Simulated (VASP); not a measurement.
The system is Ru.

```
Ru
1.0
     2.70783    0.00000    0.00000
    -1.35391    2.34505    0.00000
     0.00000    0.00000    4.26810
Ru
2
Direct
  0.33333 0.66667 0.25000
  0.66667 0.33333 0.75000
```

Base run:

```yaml
Program: VASP 6.6.1
Functional: HSE06
Potentials_or_basis: VASP PAW PBE potentials, release 64 (Ru_pv)
Cutoff: 520 eV
k_mesh: 9 × 9 × 5
Occupations: fermi-dirac, width 0.1 eV
Spin: no spin polarisation
```

Its results: band gap on the k mesh zero (bands 14 and 15 overlap by 3.77 eV); pressure -8.6 GPa.

**Question.** The run is repeated on the same cell with these changes: functional from HSE06 to r2SCAN; cutoff from 520 eV to 550 eV. What comes out?

**Answer.** Band gap on the k mesh zero (bands 14 and 15 overlap by 3.17 eV); pressure 0.0 GPa.

Caveats: the PAW data sets were made with another functional, which shifts forces and pressure a little; the cell stands under tension (at least some runs).

Wall time of the runs with 2 atoms in the input: r2SCAN single point, 37 s on one MPI rank of Intel Xeon 8481C; HSE06 single point, 61 min on 4 MPI ranks of Intel Xeon Platinum 8488C (Sapphire Rapids). This isn't a like-for-like benchmark. The hosts were shared with other jobs.
